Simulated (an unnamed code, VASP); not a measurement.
## Ti2B2Os in VASP and in the unnamed code

```
CELL_PARAMETERS angstrom
3.98247 0.00000 0.00000
-1.99123 3.44892 0.00000
0.00000 0.00000 4.72514
ATOMIC_POSITIONS crystal
Ti 0.66667 0.33333 0.00000
Ti 0.66667 0.33333 0.50000
B 0.00000 0.00000 0.30500
B 0.00000 0.00000 0.69500
Os 0.33333 0.66667 0.00000
```

Alike in both runs: functional PBE; k mesh 12 × 12 × 8; occupations gaussian, width 0.1 eV; no spin polarisation.

The unnamed code relaxed the structure, and its values are those at the end. VASP's run is a single point on that final structure, the one shown.

|  | VASP | unnamed code |
| --- | --- | --- |
| version | VASP 6.6.1 | unnamed code |
| potentials or method | VASP PAW PBE potentials, release 64 (Ti_sv, B, Os_sv_GW) | scalar-relativistic, plane waves, PAW |
| plane-wave cutoff (eV) | 560 | 420 |
| valence electrons in the cell | 46 | 46 |

VASP gave:

- gap on the k mesh at the Fermi level (eV): none
- pressure (GPa): -0.2

Task: Which values does the unnamed code return?

Result: gap on the k mesh at the Fermi level (eV): none; pressure (GPa): 0.0.

A gap of «none» marks a metal or a gap that the smearing closes. With one functional, cell and mesh, what is left measures potentials, basis and numerics.

Neither program's run includes spin-orbit coupling.

Time and hardware:

- unnamed code: 176 s of wall time on 1 thread of an Arm Neoverse N1, started by `dft run input.yaml --threads 1 --pin off --max-ram 2560MiB --backend cpu --events-out ev --progress --plain --runs-dir out`.

Each run was timed once on a shared host, so it is rough. The unnamed code's time covers its whole relaxation, of 6 steps. The unnamed code was a development build. These times show the scale of the cost.
